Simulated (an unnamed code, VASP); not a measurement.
# BaO6: VASP beside the unnamed code

```xyz
7
Lattice="4.8255 0.0000 0.0000 0.0000 4.8255 0.0000 0.0000 0.0000 4.8255" Properties=species:S:1:pos:R:3 pbc="T T T"
Ba    0.0000    0.0000    0.0000
O     2.4127    2.4127    0.6535
O     2.4127    2.4127    4.1720
O     0.6535    2.4127    2.4127
O     4.1720    2.4127    2.4127
O     2.4127    0.6535    2.4127
O     2.4127    4.1720    2.4127
```

Alike in both runs: functional PBE; k mesh 4 × 4 × 4; occupations gaussian, width 0.1 eV; no spin polarisation.

The unnamed code relaxed the structure, and its values are those at the end. VASP's run is a single point on that final structure, the one shown.

```csv
,VASP,unnamed code
version,VASP 6.6.1,unnamed code
potentials or method,"VASP PAW PBE potentials, release 64 (Ba_sv, O), cutoff 520 eV","scalar-relativistic, plane waves, PAW"
valence electrons in the cell,46,46
```

```csv
,VASP,unnamed code,unnamed code less VASP
gap on the k mesh at the Fermi level (eV),none,none,-
pressure (GPa),0.6,-0.4,-1.03
rms of the force components (eV/Å),0.304,0.002,-0.3024
```

A gap of «none» marks a metal or a gap that the smearing closes. One of these differences is far larger than is usual between the two programs; its cause wasn't traced.

Neither program's run includes spin-orbit coupling.

Cost of the runs:

|  | VASP | unnamed code |
| --- | --- | --- |
| wall time | not given | 19 s |
| run on | 1 core | 1 thread |
| processor | Intel Xeon Platinum 8259CL (Skylake/Cascade Lake) | Arm Neoverse V2 |
| launch command | `mpirun -np 1 vasp_std > vasp.out` | `dft run input.yaml --threads 1 --pin off --max-ram 2560MiB --backend cpu --events-out ev --progress --plain --runs-dir out` |

Each time is that of a single run on a host shared with other jobs, which can slow it. The unnamed code's time covers its whole relaxation, of 9 steps. The unnamed code was a development build.
